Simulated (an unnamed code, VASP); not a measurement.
## BiSCl: VASP beside the unnamed code

```
Bi S Cl
1.0
     4.03776    0.00000    0.00000
    -2.01888    3.49680    0.00000
     0.00000    0.00000   29.82202
Bi S Cl
1 1 1
Direct
  0.00000 0.00000 0.30562
  0.33333 0.66667 0.35303
  0.66667 0.33333 0.24672
```

Alike in both runs: task single point; functional r2SCAN; k mesh 6 × 6 × 1; no spin polarisation.

|  | VASP | unnamed code |
| --- | --- | --- |
| version | VASP 6.6.1 | unnamed code |
| potentials or method | VASP PAW PBE potentials, release 64 (Bi_d, S, Cl) | plane waves |
| plane-wave cutoff (eV) | 440 | 500 |
| occupations | gaussian, width 0.01 eV | fixed |
| valence electrons in the cell | 28 | 28 |

|  | VASP | unnamed code | unnamed code less VASP |
| --- | --- | --- | --- |
| gap on the k mesh at the Fermi level (eV) | 2.17 | 2.17 | -0.001 |
| rms of the force components (eV/Å) | 0.006 | 0.000 | -0.0060 |

VASP's potentials were made for PBE, not for r2SCAN. Atom by atom the forces differ by 0.006 eV/Å (rms over components).

Spin-orbit coupling is off throughout.

Cost of the runs:

- unnamed code: 11 s of wall time on 4 threads of an Arm Neoverse N1, started by `dft run input.yaml --threads 4 --pin off --max-ram 4608MiB --backend cpu --events-out ev --progress --plain --runs-dir out`.

Each time is that of a single run on a shared host, so it is rough. A run may also have computed things that aren't shown. The unnamed code was a development build. These times show the scale of the cost.
